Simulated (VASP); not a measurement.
Set up this calculation in VASP 6.6.1, as the native input.

| Property | Result |
| --- | --- |
| Task | single point |
| Functional | LDA |
| Potentials or basis | VASP PAW LDA potentials, release 64 (Ti_sv, I) |
| Cutoff | 520 eV |
| k mesh | 3 × 3 × 3 |
| Occupations | gaussian, width 0.05 eV |
| Spin | collinear spin |
| Starting moments | [0.99, -0.99, 0.0, 0.0, 0.0, 0.0, 0.0, 0.0] μB |
| Hubbard terms | Ti d U = 4.0 eV |
| Dipole correction | no |
| Further INCAR settings | ALGO = Normal; EDIFF = 1e-06; NBANDS = 47 |

The structure of TiI3 lies in POSCAR:

```
TiI3
1.0
    7.1416008900      0.0000000000      0.0000000000
   -3.5708004500      6.1848078000      0.0000000000
    0.0000000000      0.0000000000      6.5101996400
Ti I
2 6
Direct
    0.0000000000      0.0000000000      0.0000000000
    0.0000000000      0.0000000000      0.5000000000
    0.3170500000      0.0000000000      0.2500000000
    0.3170500000      0.3170500000      0.7500000000
    0.0000000000      0.3170500000      0.2500000000
    0.6829500000      0.0000000000      0.7500000000
    0.6829500000      0.6829500000      0.2500000000
    0.0000000000      0.6829500000      0.7500000000
```

One way to write it, as run:

INCAR

```
SYSTEM = TiI3
PREC = Accurate ; ENCUT = 520
EDIFF = 1E-6 ; ISMEAR = 0
SIGMA = 0.05 ; LREAL = .False.
LASPH = .True. ; NELM = 150
ALGO = Normal ; ISIF = 2
LWAVE = .False. ; LCHARG = .False.
ISPIN = 2 ; MAGMOM = 0.99 -0.99 0 0 0 0 0 0
LORBIT = 11 ; LMAXMIX = 4
LDAU = .True. ; LDAUTYPE = 2
LDAUL = 2 -1 ; LDAUU = 4 0
LDAUJ = 0 0 ; LDAUPRINT = 1
GGA = CA ; NBANDS = 47
```

KPOINTS

```
regular mesh
0
Gamma
  3 3 3
  0 0 0
```

Potentials or basis: VASP PAW LDA potentials, release 64 (Ti_sv, I).

Run with:

```bash
$ cat potpaw_LDA.64/Ti_sv/POTCAR potpaw_LDA.64/I/POTCAR > POTCAR
$ mpirun -np 1 vasp_std > vasp.out
```

It gave:

- Pressure: -0.4 GPa
- Largest force: 0.048 eV/Å
- Band gap on the k mesh: 1.62 eV
- Net moment: 0.00 μB per cell
- Site moments: Ti +0.84, -0.84; I +0.00 μB
- Valence electrons inside the program's atomic spheres: Ti 10.03; I 4.33

Caveat: spin-orbit coupling is left out, which moves the levels of the heavy elements.

It took 3.4 min on 1 thread of Intel(R) Xeon(R) Processor (Emerald Rapids), with other jobs on the host, peak memory 0.37 GiB.
